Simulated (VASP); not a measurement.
# TiTe2 (P-3m1) in VASP: notebook

TiTe2 is run at these levels: PBE+D3(BJ); tasks: relaxation of shape and atoms at fixed volume, single point, relaxation of the atoms.

Program: VASP 6.6.1. These are calculated values, not measurements. Logs are shortened: lines on timing, memory, paths and dates and some standing lists are left out, and cuts for length are marked.

## 1. The cell of the first run

It takes space group P-3m1 (No. 164, trigonal). Conventional cell: a = 3.795 Å, b = 3.795 Å, c = 6.659 Å, α = 90.00°, β = 90.00°, γ = 120.00°. Ti (site symmetry -3m) has 6 Te at 2.80 Å and 6 Ti at 3.80 Å within 3.8 Å. Within 3.9 Å of Te (site symmetry 3m) lie 3 Ti at 2.80 Å and 9 Te at 3.80 to 3.85 Å.

## 2. Relaxation of shape and atoms at fixed volume, PBE+D3(BJ) (27.69 Å³/atom)

INCAR

```
PREC = Accurate
ENCUT = 600
EDIFF = 1E-7
ISMEAR = 0
SIGMA = 0.1
LREAL = False
LASPH = True
NELM = 60
ALGO = Normal
ISIF = 4
LWAVE = False
LCHARG = False
GGA = PE
IVDW = 12
IBRION = 2
NSW = 50
EDIFFG = -0.01
```

KPOINTS

```
Automatic mesh
0
Gamma
  15 15 8
```

POSCAR

```
TiTe2
1.0
    3.7953165164      0.0000000000      0.0000000000
   -1.8976582582      3.2868405186      0.0000000000
    0.0000000000      0.0000000000      6.6594909527
Ti Te
1 2
Direct
    0.0000000000      0.0000000000      0.0000000000
    0.6666666667      0.3333333333      0.2625541036
    0.3333333333      0.6666666667      0.7374458964
```

Potentials or basis: VASP PAW PBE potentials, release 64 (Ti_sv, Te).

On the command line:

```console
$ cat potpaw_PBE.64/Ti_sv/POTCAR potpaw_PBE.64/Te/POTCAR > POTCAR
$ mpirun -np 1 vasp_std > vasp.out
```

OUTCAR:

```text
PREC = Accurate
   ENCUT = 600
   EDIFF = 1E-7
   ISMEAR = 0
   LREAL = False
   LASPH = True
   NELM = 60
   ISIF = 4
   GGA = PE
   IVDW = 12
   IBRION = 2
   NSW = 50
   EDIFFG = -0.01
 IVDW          = 12

 ion  position               nearest neighbor table
   1  0.000  0.000  0.000-   2 2.80   3 2.80   3 2.80   2 2.80   2 2.80   3 2.80
   2  0.667  0.333  0.263-   1 2.80   1 2.80   1 2.80
   3  0.333  0.667  0.737-   1 2.80   1 2.80   1 2.80

  LATTYP: Found a hexagonal cell.
 ALAT       =     3.7953165164
 C/A-ratio  =     1.7546602303

  Lattice vectors:

 A1 = (   3.7953165164,   0.0000000000,   0.0000000000)
 A2 = (  -1.8976582582,   3.2868405186,   0.0000000000)
 A3 = (   0.0000000000,   0.0000000000,   6.6594909527)

Analysis of symmetry for initial positions (statically):
=====================================================================
 Subroutine PRICEL returns:
 Original cell was already a primitive cell.

 Routine SETGRP: Setting up the symmetry group for a
 hexagonal supercell.

 Subroutine GETGRP returns: Found 12 space group operations
 (whereof 12 operations were pure point group operations)
 out of a pool of 24 trial point group operations.

The static configuration has the point symmetry D_3d.

Analysis of symmetry for dynamics (positions and initial velocities):
=====================================================================
 Subroutine PRICEL returns:
 Original cell was already a primitive cell.

 Routine SETGRP: Setting up the symmetry group for a
 hexagonal supercell.

 Subroutine GETGRP returns: Found 12 space group operations
 (whereof 12 operations were pure point group operations)
 out of a pool of 24 trial point group operations.

The dynamic configuration has the point symmetry D_3d.

 Subroutine INISYM returns: Found 12 space group operations
 (whereof 12 operations are pure point group operations),
 and found     1 'primitive' translations

----------------------------------------------------------------------------------------

                                     Primitive cell

  volume of cell :      83.0745

  direct lattice vectors                    reciprocal lattice vectors
     3.795316516  0.000000000  0.000000000     0.263482636  0.152121771  0.000000000
    -1.897658258  3.286840519  0.000000000     0.000000000  0.304243542  0.000000000
     0.000000000  0.000000000  6.659490953     0.000000000  0.000000000  0.150161628

  length of vectors
     3.795316516  3.795316516  6.659490953     0.304243542  0.304243542  0.150161628

  position of ions in fractional coordinates (direct lattice)
     0.000000000  0.000000000  0.000000000
     0.666666667  0.333333333  0.262554104
     0.333333333  0.666666667  0.737445896

  ion indices of the primitive-cell ions
   primitive index   ion index
                 1           1
                 2           2
                 3           3

----------------------------------------------------------------------------------------

 KPOINTS: Automatic mesh

Automatic generation of k-mesh.
 Grid dimensions read from file:
 generate k-points for:   15   15    8

 Generating k-lattice:

  Cartesian coordinates                     Fractional coordinates (reciprocal lattice)
     0.017565509  0.010141451  0.000000000     0.066666667 -0.000000000  0.000000000
     0.000000000  0.020282903  0.000000000     0.000000000  0.066666667  0.000000000
     0.000000000  0.000000000  0.018770203     0.000000000  0.000000000  0.125000000

  Length of vectors
     0.020282903  0.020282903  0.018770203

  Shift w.r.t. Gamma in fractional coordinates (k-lattice)
     0.000000000  0.000000000  0.000000000

 Subroutine IBZKPT returns following result:
 ===========================================

 Found    192 irreducible k-points:

 Following reciprocal coordinates:
            Coordinates               Weight
  0.000000  0.000000  0.000000      1.000000
  0.066667  0.000000  0.000000      6.000000
  0.133333  0.000000  0.000000      6.000000
  0.200000  0.000000  0.000000      6.000000
  0.266667  0.000000  0.000000      6.000000
  0.333333  0.000000  0.000000      6.000000
[... 16 lines left out ...]
  0.333333  0.200000  0.000000     12.000000
  0.400000  0.200000  0.000000      6.000000
 [... further k-points ...]
   k-points           NKPTS =    192   k-points in BZ     NKDIM =    192   number of bands    NBANDS=     16
   number of dos      NEDOS =    301   number of ions     NIONS =      3
   total plane-waves  NPLWV =  48600
   dimension x,y,z NGX =    30 NGY =   30 NGZ =   54
   dimension x,y,z NGXF=    60 NGYF=   60 NGZF=  108
   ions per type =               1   2
   NGX,Y,Z   is equivalent  to a cutoff of  13.14, 13.14, 13.48 a.u.
   NGXF,Y,Z  is equivalent  to a cutoff of  26.28, 26.28, 26.96 a.u.
 SYSTEM =  unknown system
   PREC   = accura    normal or accurate (medium, high low for compatibility)
   ISTART =      0    job   : 0-new  1-cont  2-samecut
   ICHARG =      2    charge: 1-file 2-atom 10-const
   ISPIN  =      1    spin polarized calculation?
   LNONCOLLINEAR =      F non collinear calculations
   LSORBIT =      F    spin-orbit coupling
   LASPH  =      T    aspherical Exc in radial PAW
   ENCUT  =  600.0 eV  44.10 Ry    6.64 a.u.   7.58  7.58 13.30*2*pi/ulx,y,z
   NELM   =     60;   NELMIN=  2; NELMDL= -5     # of ELM steps
   EDIFF  = 0.1E-06   stopping-criterion for ELM
   LREAL  =      F    real-space projection
   EDIFFG = -.1E-01   stopping-criterion for IOM
   NSW    =     50    number of steps for IOM
   IBRION =      2    ionic relax: 0-MD 1-quasi-New 2-CG
   NFREE  =      1    steps in history (QN), initial steepest desc. (CG)
   ISIF   =      4    stress and relaxation
   ISYM   =      2    0-nonsym 1-usesym 2-fastsym
   POTIM  = 0.5000    time-step for ionic-motion
   TEBEG  =    0.0;   TEEND  =   0.0 temperature during run
   PSTRESS=    0.0 pullay stress
   NELECT =      24.0000    total number of electrons
   NUPDOWN=      -1.0000    fix difference up-down
   EMIN   =  10.00;   EMAX   =-10.00  energy-range for DOS
   EFERMI =   0.00;   METHOD = LEGACY
   ISMEAR =     0;   SIGMA  =   0.10  broadening in eV -4-tet -1-fermi 0-gaus
   EFERMI_NEDOS =   21; number of points for ismear=-14 and -15
   IALGO  =     38    algorithm
   IMIX   =      4    mixing-type and parameters
     AMIX     =   0.40;   BMIX     =  1.00
     AMIX_MAG =   1.60;   BMIX_MAG =  1.00
  volume/ion in A,a.u.               =      27.69       186.87
  Fermi-wavevector in a.u.,A,eV,Ry     =   1.082238  2.045133 15.935669  1.171239
  Thomas-Fermi vector in A             =   2.218274
   LORBIT       =      0    0 simple, 1 ext, 2 COOP (PROOUT), +10 PAW based schemes
   GGA     = PE    functional components
   LHFCALC =     F    Hartree Fock is set to
   AEXX    =    0.0000 exact exchange contribution
   IVDW    =    12    specifies the selected vdW correction
   LEPSILON=     F    determine dielectric tensor
   LRPA    =     F    only Hartree local field effects (RPA)
 conjugate gradient relaxation of ions
 non-spin polarized calculation
 Gauss-broadening in eV      SIGMA  =   0.10
  energy-cutoff  :      600.00
  volume of cell :       83.07
 maximum number of plane-waves:      2805
   NGX = 15   NGY = 15   NGZ = 27

--------------------------------------- Ionic step        1  -------------------------------------------

 number of electron      24.0000001 magnetization

 Free energy of the ion-electron system (eV)
  ---------------------------------------------------
  ext. energy  EPLUGINS =         0.00000000
  ---------------------------------------------------
  free energy    TOTEN  =       -16.20644952 eV

  energy without entropy =      -16.19891878  energy(sigma->0) =      -16.20268415

------------------------ aborting loop because EDIFF is reached ----------------------------------------

 Edisp (eV)   -1.42487

 E8    (eV) :    -0.6612

  FORCE on cell =-STRESS in cart. coord.  units (eV):
  Direction    XX          YY          ZZ          XY          YZ          ZX
  --------------------------------------------------------------------------------------
  -------------------------------------------------------------------------------------
  Total      -2.02326    -2.02326    -2.10411     0.00000     0.00000     0.00000
  in kB     -39.02072   -39.02072   -40.57988     0.00000     0.00000     0.00000
  external pressure =      -39.54 kB  Pullay stress =        0.00 kB
[... 145 lines left out ...]
  energy  without entropy=      -17.6357006959  energy(sigma->0) =      -17.63935673

--------------------------------------- Ionic step        5  -------------------------------------------

 number of electron      24.0000004 magnetization

 Free energy of the ion-electron system (eV)
  ---------------------------------------------------
  ext. energy  EPLUGINS =         0.00000000
  ---------------------------------------------------
  free energy    TOTEN  =       -16.22042167 eV

  energy without entropy =      -16.21293408  energy(sigma->0) =      -16.21667788

 E-fermi :   6.4323     XC(G=0):  -9.6700

 val. band max:        6.4228739359   @ k =   0.0667   0.0000   0.3750
 cond. band min:       6.4345986815   @ k =   0.4000   0.0000   0.0000
 fundamental gap:      0.0117247455
 Fermi energy:         6.4322798457

 k-point     1 :       0.0000    0.0000    0.0000
  band No.  band energies     occupation
      1     -51.0898      2.00000
      2     -27.3440      2.00000
      3     -27.3440      2.00000
      4     -27.3039      2.00000
      5      -5.8517      2.00000
      6      -4.5812      2.00000
[... 8 lines left out ...]
     15       7.5210      0.00000
     16       9.5447      0.00000
[... 420 lines left out ...]
  band No.  band energies     occupation
      1     -51.0865      2.00000
      2     -27.3808      2.00000
      3     -27.3628      2.00000
      4     -27.2935      2.00000
      5      -4.0063      2.00000
      6      -3.9013      2.00000
[... 8 lines left out ...]
     15       7.8075      0.00000
     16       8.5641      0.00000

 [... further k-points ...]

------------------------ aborting loop because EDIFF is reached ----------------------------------------

 Edisp (eV)   -1.42446

 E8    (eV) :    -0.6609

  FORCE on cell =-STRESS in cart. coord.  units (eV):
  Direction    XX          YY          ZZ          XY          YZ          ZX
  --------------------------------------------------------------------------------------
  -------------------------------------------------------------------------------------
  Total      -1.33016    -1.33016    -1.32858     0.00000     0.00000     0.00000
  in kB     -25.65359   -25.65359   -25.62300     0.00000     0.00000     0.00000
  external pressure =      -25.64 kB  Pullay stress =        0.00 kB
[... 18 lines left out ...]
  FREE ENERGIE OF THE ION-ELECTRON SYSTEM (eV)
  ---------------------------------------------------
  free  energy   TOTEN  =       -17.6448848088 eV

  energy  without entropy=      -17.6373972255  energy(sigma->0) =      -17.64114102

 reached required accuracy - stopping structural energy minimisation
```

It took 14 min on 1 thread of AMD EPYC 7R13 (Zen 3), shared host; peak memory 0.45 GiB.

Results:

- Free energy: -17.6449 eV
- Energy gained by relaxing: 4.5 meV/atom
- Ionic steps: 5
- Pressure after relaxing: -2.6 GPa
- Largest force after relaxing: 0.009 eV/Å
- Band gap on the k mesh: zero (bands 12 and 13 overlap by 0.66 eV)
- Dispersion energy per atom: -0.475 eV

Forces on the atoms (eV/Å):
```
Ti   0.000  0.000  0.000
Te   0.000  0.000 -0.009
Te   0.000  0.000  0.009
```

The path:
| step | energy change (eV) | largest force (eV/Å) | pressure (GPa) | volume (Å³) |
| --- | --- | --- | --- | --- |
| 1 | 0.0000 | 0.3028 | -3.95 | 83.07 |
| 2 | -0.0069 | 0.1723 | -3.49 | 83.07 |
| 3 | -0.0099 | 0.0217 | -2.95 | 83.07 |
| 4 | -0.0117 | 0.0178 | -2.84 | 83.07 |
| 5 | -0.0136 | 0.0087 | -2.56 | 83.07 |

Final structure:
```yaml
crystal:
  lattice:
    - [3.76681, 0.00000, 0.00000]
    - [-1.88341, 3.26216, 0.00000]
    - [0.00000, 0.00000, 6.76066]
  atoms:
    - { symbol: Ti, position: [0.00000, 0.00000, 0.00000] }
    - { symbol: Te, position: [0.66667, 0.33333, 0.25580] }
    - { symbol: Te, position: [0.33333, 0.66667, 0.74420] }
```

Caveat: spin-orbit coupling is left out, which moves the levels of the heavy elements.

## 3. Single point, PBE+D3(BJ)

This run uses another cell than the first one, of 25.17 Å³/atom.

INCAR

```
SYSTEM = TiTe2
  PREC = Accurate
  ENCUT = 500
  EDIFF = 1E-6
  ISMEAR = 0
  SIGMA = 0.1
  LREAL = .FALSE.
  LASPH = .TRUE.
  NELM = 120
  ALGO = Normal
  ISIF = 2
  LWAVE = .FALSE.
  LCHARG = .FALSE.
  GGA = PE
  IVDW = 12
  NBANDS = 19
  GGA_COMPAT = .FALSE.
```

KPOINTS

```
Automatic mesh
0
G
  12 12 6
  0 0 0
```

POSCAR

```
TiTe2
1.0
    3.6962848713      0.0000000000      0.0000000000
   -1.8481424356      3.2010765981      0.0000000000
    0.0000000000      0.0000000000      6.3828329778
Ti Te
1 2
Direct
    0.0000000000      0.0000000000      0.0000000000
    0.6666666667      0.3333333333      0.2711838249
    0.3333333333      0.6666666667      0.7288161751
```

Potentials or basis: VASP PAW PBE potentials, release 64 (Ti_sv, Te).

On the command line:

```console
$ cat potpaw_PBE.64/Ti_sv/POTCAR potpaw_PBE.64/Te/POTCAR > POTCAR
$ mpirun -np 1 vasp_std > vasp.out
```

OUTCAR:

```text
SYSTEM = TiTe2
   PREC = Accurate
   ENCUT = 500
   EDIFF = 1E-6
   ISMEAR = 0
   LREAL = .FALSE.
   LASPH = .TRUE.
   NELM = 120
   ISIF = 2
   GGA = PE
   IVDW = 12
 IVDW          = 12

 ion  position               nearest neighbor table
   1  0.000  0.000  0.000-   2 2.75   3 2.75   3 2.75   2 2.75   2 2.75   3 2.75
   2  0.667  0.333  0.271-   1 2.75   1 2.75   1 2.75   3 3.62   3 3.62   3 3.62
   3  0.333  0.667  0.729-   1 2.75   1 2.75   1 2.75   2 3.62   2 3.62   2 3.62

  LATTYP: Found a hexagonal cell.
 ALAT       =     3.6962848713
 C/A-ratio  =     1.7268238786

  Lattice vectors:

[... 723 lines left out ...]

  FORCE on cell =-STRESS in cart. coord.  units (eV):
  Direction    XX          YY          ZZ          XY          YZ          ZX
  --------------------------------------------------------------------------------------
  -------------------------------------------------------------------------------------
  Total       0.00757     0.00757    -0.02426     0.00000    -0.00000     0.00000
  in kB       0.16050     0.16050    -0.51458     0.00000    -0.00000     0.00000
  external pressure =       -0.06 kB  Pullay stress =        0.00 kB

 VOLUME and BASIS-vectors are now :
 -----------------------------------------------------------------------------
  energy-cutoff  :      500.00
  volume of cell :       75.52
      direct lattice vectors                 reciprocal lattice vectors
     3.696284871  0.000000000  0.000000000     0.270541918  0.156197449  0.000000000
    -1.848142436  3.201076598  0.000000000     0.000000000  0.312394899  0.000000000
     0.000000000  0.000000000  6.382832978     0.000000000  0.000000000  0.156670244

 POSITION                                       TOTAL-FORCE (eV/Angst)
 -----------------------------------------------------------------------------------
      0.00000      0.00000      0.00000         0.000000      0.000000      0.000000
      1.84814      1.06703      1.73092        -0.000000      0.000000      0.008036
     -0.00000      2.13405      4.65191        -0.000000      0.000000     -0.008036
 -----------------------------------------------------------------------------------
    total drift:                               -0.000000     -0.000000     -0.000000

  FREE ENERGIE OF THE ION-ELECTRON SYSTEM (eV)
  ---------------------------------------------------
  free  energy   TOTEN  =       -17.7188825604 eV

  energy  without entropy=      -17.7130464166  energy(sigma->0) =      -17.71596449
```

Wall time 1.7 min (1 thread of Intel Xeon (Emerald Rapids), shared host); peak memory 0.29 GiB.

Results:

```
Free energy                : -17.7189 eV
Pressure                   : 0.0 GPa
Largest force              : 0.008 eV/Å
Band gap on the k mesh     : zero (bands 12 and 13 overlap by 0.84 eV)
Dispersion energy per atom : -0.523 eV
```

Forces in eV/Å, atoms in the order of the input:
```
Ti   0.000  0.000  0.000
Te   0.000  0.000  0.008
Te   0.000  0.000 -0.008
```

Levels at points of the mesh, in eV from the Fermi level:
```tsv
k point	band 9	band 10	band 11	band 12	band 13	band 14	band 15	band 16
(0.00, 0.00, 0.00)	-1.62	0.23	0.44	0.44	0.70	1.27	1.27	3.09
(0.50, 0.00, 0.00)	-2.95	-2.54	-1.73	-1.18	-0.05	1.27	1.63	2.41
(0.00, 0.00, 0.50)	-1.52	-1.52	0.42	0.42	0.84	0.84	1.08	3.66
(0.50, 0.00, 0.50)	-2.60	-2.10	-0.94	-0.47	-0.41	1.27	1.62	2.58
```

Caveat: spin-orbit coupling is left out, which moves the levels of the heavy elements.

(Part 1 of 2 ends here.)
